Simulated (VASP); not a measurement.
Wanted: the native input for a VASP 6.6.1 run.

| Item | Value |
| --- | --- |
| Task | single point |
| Functional | PBE |
| Potentials or basis | VASP PAW PBE potentials, release 64 (H, Hf_pv) |
| Cutoff | 400 eV |
| k mesh | 4 × 5 × 1 |
| Occupations | fermi-dirac, width 0.05 eV |
| Spin | no spin polarisation |
| Dipole correction | no |
| Further INCAR settings | ALGO = Normal; EDIFF = 1e-06; NBANDS = 28; NELMDL = -8 |

The structure of HfH2 lies in POSCAR:

```
HfH2
1.0
    3.4004640000      0.0000000000      0.0000000000
    0.4849690000      3.2006760000      0.0000000000
    0.0000000000      0.0000000000     15.7702680000
H Hf
6 3
Direct
    0.6313456829      0.0338634713      0.1282963612
    0.0762461980      0.4909500368      0.2648920107
    0.5226707641      0.9700638240      0.4215737488
    0.0623216479      0.6044107557      0.1221416148
    0.5815551510      0.1210853582      0.2716572096
    0.0981219444      0.6489051063      0.4216764103
    0.0634968630      0.0815912014      0.0357725690
    0.6070248537      0.5772942966      0.2008838404
    0.0216451934      0.0952623758      0.3597027647
```

These files were run (other wordings do the same):

INCAR

```
PREC     = Accurate       # precision mode
ENCUT    = 400            # plane-wave cutoff, eV
EDIFF    = 1E-6           # SCF threshold, eV
ISMEAR   = -1             # smearing method
SIGMA    = 0.05           # smearing width, eV
LREAL    = False          # projectors in reciprocal space
LASPH    = True           # aspherical terms in the spheres
NELM     = 120            # most SCF steps
ALGO     = Normal         # electronic algorithm
ISIF     = 2              # what is computed and relaxed
LWAVE    = False          # write WAVECAR
LCHARG   = False          # write CHGCAR
GGA      = PE             # functional
NBANDS   = 28             # bands
GGA_COMPAT= False        
NELMDL   = -8
```

KPOINTS

```
regular mesh
0
Gamma
  4 5 1
```

Potentials or basis: VASP PAW PBE potentials, release 64 (H, Hf_pv).

The run is started by

```sh
$ cat potpaw_PBE.64/H/POTCAR potpaw_PBE.64/Hf_pv/POTCAR > POTCAR
$ mpirun -np 1 vasp_std > vasp.out
```

Results of the run:

```yaml
Largest_force: 2.553 eV/Å
Band_gap_on_the_k_mesh: zero (filled and empty bands overlap)
```

Caveat: the k points lie up to 0.47 Å⁻¹ apart; there is no dipole correction, which matters where the two faces differ; spin-orbit coupling is left out, which moves the levels of the heavy elements.

Wall time 70 s on 1 thread of Intel Xeon 8481C, on a shared host, peak memory 0.23 GiB.
